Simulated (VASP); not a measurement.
# Al2H3 (Pm-3m) in VASP: single point with PBE

Aim: the single point of Al2H3 with PBE.

Everything below comes from runs of VASP 6.6.1. Logs are shortened: lines on timing, memory, paths and dates and some standing lists are left out, and cuts for length are marked.

**1. The cell of the first run**

The structure is cubic, space group Pm-3m (No. 221). The conventional cell has a = 3.694 Å, b = 3.694 Å, c = 3.694 Å, α = 90.00°, β = 90.00°, γ = 90.00°. Within 3.4 Å of Al (site symmetry m-3m) lie 12 H at 2.61 Å and 8 Al at 3.20 Å. Within 2.5 Å of Al (site symmetry m-3m) lie 6 H at 1.85 Å. H (site symmetry 4/mmm) has 2 Al at 1.85 Å within 2.5 Å.

The cell was generated, and may not be a known phase.

**2. Single point, PBE**

INCAR reads:

```
PREC = Accurate
ENCUT = 500
EDIFF = 1E-6
ISMEAR = 0
SIGMA = 0.1
LREAL = False
LASPH = True
NELM = 120
ALGO = Normal
ISIF = 2
LWAVE = False
LCHARG = False
GGA = PE
NBANDS = 12
GGA_COMPAT = False
```

KPOINTS reads:

```
regular mesh
0
Gamma
  10 10 10
```

POSCAR reads:

```
Al2H3
1.0
    3.6941927261      0.0000000000      0.0000000000
    0.0000000000      3.6941927261      0.0000000000
    0.0000000000      0.0000000000      3.6941927261
Al H
2 3
Direct
    0.5000000000      0.5000000000      0.5000000000
    0.0000000000      0.0000000000      0.0000000000
    0.5000000000      0.0000000000      0.0000000000
    0.0000000000      0.5000000000      0.0000000000
    0.0000000000      0.0000000000      0.5000000000
```

Potentials or basis: VASP PAW PBE potentials, release 64 (Al, H).

Command:

```console
> cat potpaw_PBE.64/Al/POTCAR potpaw_PBE.64/H/POTCAR > POTCAR
> mpirun -np 1 vasp_std > vasp.out
```

OUTCAR:

```text
PREC = Accurate
   ENCUT = 500
   EDIFF = 1E-6
   ISMEAR = 0
   LREAL = False
   LASPH = True
   NELM = 120
   ISIF = 2
   GGA = PE

 ion  position               nearest neighbor table
   1  0.500  0.500  0.500-   2 3.20   2 3.20   2 3.20   2 3.20   2 3.20   2 3.20   2 3.20   2 3.20

   2  0.000  0.000  0.000-   3 1.85   4 1.85   5 1.85   5 1.85   4 1.85   3 1.85   1 3.20   1 3.20
                             1 3.20   1 3.20   1 3.20   1 3.20   1 3.20   1 3.20
   3  0.500  0.000  0.000-   2 1.85   2 1.85
   4  0.000  0.500  0.000-   2 1.85   2 1.85
   5  0.000  0.000  0.500-   2 1.85   2 1.85

  LATTYP: Found a simple cubic cell.
 ALAT       =     3.6941927261

  Lattice vectors:

 A1 = (   3.6941927261,   0.0000000000,   0.0000000000)
 A2 = (   0.0000000000,   3.6941927261,   0.0000000000)
 A3 = (   0.0000000000,   0.0000000000,   3.6941927261)

Analysis of symmetry for initial positions (statically):
=====================================================================
 Subroutine PRICEL returns:
 Original cell was already a primitive cell.

 Routine SETGRP: Setting up the symmetry group for a
 simple cubic supercell.

 Subroutine GETGRP returns: Found 48 space group operations
 (whereof 48 operations were pure point group operations)
 out of a pool of 48 trial point group operations.

The static configuration has the point symmetry O_h .

Analysis of symmetry for dynamics (positions and initial velocities):
=====================================================================
 Subroutine PRICEL returns:
 Original cell was already a primitive cell.

 Routine SETGRP: Setting up the symmetry group for a
 simple cubic supercell.

 Subroutine GETGRP returns: Found 48 space group operations
 (whereof 48 operations were pure point group operations)
 out of a pool of 48 trial point group operations.

The dynamic configuration has the point symmetry O_h .

 Subroutine INISYM returns: Found 48 space group operations
 (whereof 48 operations are pure point group operations),
 and found     1 'primitive' translations

----------------------------------------------------------------------------------------

                                     Primitive cell

  volume of cell :      50.4149

  direct lattice vectors                    reciprocal lattice vectors
     3.694192726  0.000000000  0.000000000     0.270695135  0.000000000  0.000000000
     0.000000000  3.694192726  0.000000000     0.000000000  0.270695135  0.000000000
     0.000000000  0.000000000  3.694192726     0.000000000  0.000000000  0.270695135

[... 105 lines left out ...]
   EFERMI_NEDOS =   21; number of points for ismear=-14 and -15
   IALGO  =     38    algorithm
   IMIX   =      4    mixing-type and parameters
     AMIX     =   0.40;   BMIX     =  1.00
     AMIX_MAG =   1.60;   BMIX_MAG =  1.00
  volume/ion in A,a.u.               =      10.08        68.04
  Fermi-wavevector in a.u.,A,eV,Ry     =   0.921799  1.741947 11.561047  0.849713
  Thomas-Fermi vector in A             =   2.047255
   LORBIT       =      0    0 simple, 1 ext, 2 COOP (PROOUT), +10 PAW based schemes
   GGA     = PE    functional components
   LHFCALC =     F    Hartree Fock is set to
   AEXX    =    0.0000 exact exchange contribution
   IVDW    =     0    specifies the selected vdW correction
   LEPSILON=     F    determine dielectric tensor
   LRPA    =     F    only Hartree local field effects (RPA)
 non-spin polarized calculation
 Gauss-broadening in eV      SIGMA  =   0.10
  energy-cutoff  :      500.00
  volume of cell :       50.41
 maximum number of plane-waves:      1328
 NGX is ok and might be reduce to    28

 number of electron       8.9999998 magnetization

 Free energy of the ion-electron system (eV)
  ---------------------------------------------------
  ext. energy  EPLUGINS =         0.00000000
  ---------------------------------------------------
  free energy    TOTEN  =       -15.62417538 eV

  energy without entropy =      -15.61787427  energy(sigma->0) =      -15.62102482

 E-fermi :   5.7148     XC(G=0):  -9.5536

 val. band max:        5.7129464554   @ k =   0.3000   0.3000   0.2000
 cond. band min:       5.7256213549   @ k =   0.5000   0.4000   0.4000
 fundamental gap:      0.0126748995
 Fermi energy:         5.7147679520

 k-point     1 :       0.0000    0.0000    0.0000
  band No.  band energies     occupation
      1      -6.0788      2.00000
      2       2.0190      2.00000
      3       2.0190      2.00000
      4       5.0904      2.00000
      5       5.5490      1.98094
      6       5.5490      1.98094
      7       5.5490      1.98094
      8      13.8855      0.00000
      9      13.8855      0.00000
     10      13.8855      0.00000
     11      14.2860      0.00000
     12      14.2860      0.00000
[... 331 lines left out ...]
 k-point    24 :       0.3000    0.1000    0.1000
  band No.  band energies     occupation
      1      -4.9797      2.00000
      2      -0.8840      2.00000
      3       1.7667      2.00000
      4       3.8008      2.00000
      5       6.9878      0.00000
      6       7.1801      0.00000
      7       9.2972      0.00000
      8       9.5298      0.00000
      9      10.0236      0.00000
     10      12.2540      0.00000
     11      13.0800      0.00000
     12      13.8839      0.00000

 [... further k-points ...]

------------------------ aborting loop because EDIFF is reached ----------------------------------------

  FORCE on cell =-STRESS in cart. coord.  units (eV):
  Direction    XX          YY          ZZ          XY          YZ          ZX
  --------------------------------------------------------------------------------------
  -------------------------------------------------------------------------------------
  Total       -0.0603707     -0.0603707     -0.0603707      0.0000000     -0.0000000      0.0000000
  in kB       -1.9185736     -1.9185736     -1.9185736      0.0000000     -0.0000000      0.0000000
  external PRESSURE =      -1.9185736 kB  Pullay stress =       0.0000000 kB

 VOLUME and BASIS-vectors are now :
 -----------------------------------------------------------------------------
  energy-cutoff  :      500.00
  volume of cell :       50.41
      direct lattice vectors                 reciprocal lattice vectors
     3.694192726  0.000000000  0.000000000     0.270695135  0.000000000  0.000000000
     0.000000000  3.694192726  0.000000000     0.000000000  0.270695135  0.000000000
     0.000000000  0.000000000  3.694192726     0.000000000  0.000000000  0.270695135

 POSITION                                       TOTAL-FORCE (eV/Angst)
 -----------------------------------------------------------------------------------
      1.84710      1.84710      1.84710         0.000000      0.000000      0.000000
      0.00000      0.00000      0.00000         0.000000      0.000000      0.000000
      1.84710      0.00000      0.00000         0.000000      0.000000      0.000000
      0.00000      1.84710      0.00000         0.000000      0.000000      0.000000
      0.00000      0.00000      1.84710         0.000000      0.000000      0.000000
 -----------------------------------------------------------------------------------
    total drift:                               -0.000000      0.000000     -0.000000

  FREE ENERGIE OF THE ION-ELECTRON SYSTEM (eV)
  ---------------------------------------------------
  free  energy   TOTEN  =       -15.6241753772 eV

  energy  without entropy=      -15.6178742653  energy(sigma->0) =      -15.62102482
```

OSZICAR:

```text
N       E                     dE             d eps       ncg     rms          rms(c)
DAV:   1    -0.274231654440E+00   -0.27423E+00   -0.29589E+03  1344   0.513E+02
DAV:   2    -0.157023395827E+02   -0.15428E+02   -0.14783E+02  1664   0.815E+01
DAV:   3    -0.163135423986E+02   -0.61120E+00   -0.60883E+00  1712   0.144E+01
DAV:   4    -0.163174416415E+02   -0.38992E-02   -0.38989E-02  1612   0.133E+00
DAV:   5    -0.163175040022E+02   -0.62361E-04   -0.62360E-04  1704   0.171E-01    0.437E+00
DAV:   6    -0.157737868282E+02    0.54372E+00   -0.52698E-01  1560   0.310E+00    0.211E+00
DAV:   7    -0.156230442424E+02    0.15074E+00   -0.56682E-01  1572   0.351E+00    0.392E-01
DAV:   8    -0.156260898181E+02   -0.30456E-02   -0.39291E-02  1512   0.109E+00    0.268E-01
DAV:   9    -0.156241821887E+02    0.19076E-02   -0.95347E-03  1528   0.390E-01    0.119E-01
DAV:  10    -0.156244166007E+02   -0.23441E-03   -0.62969E-04  1652   0.151E-01    0.938E-02
DAV:  11    -0.156241845133E+02    0.23209E-03   -0.12672E-03  1568   0.142E-01    0.241E-02
DAV:  12    -0.156241758356E+02    0.86777E-05   -0.81162E-05  1512   0.526E-02    0.958E-03
DAV:  13    -0.156241753772E+02    0.45840E-06   -0.18957E-06  1412   0.771E-03
   1 F= -.15624175E+02 E0= -.15621025E+02  d E =-.630111E-02
```

It took 17 s on 1 thread of Intel Xeon 8481C, shared host; peak memory 0.17 GiB.

What came out:

* Free energy: -15.6242 eV
* Pressure: -0.2 GPa
* Band gap on the k mesh: zero (an odd number of electrons rules out a gap without spin polarisation)

Caveat: an odd number of electrons without spin polarisation forces a metal; a magnetic or distorted state may lie lower.
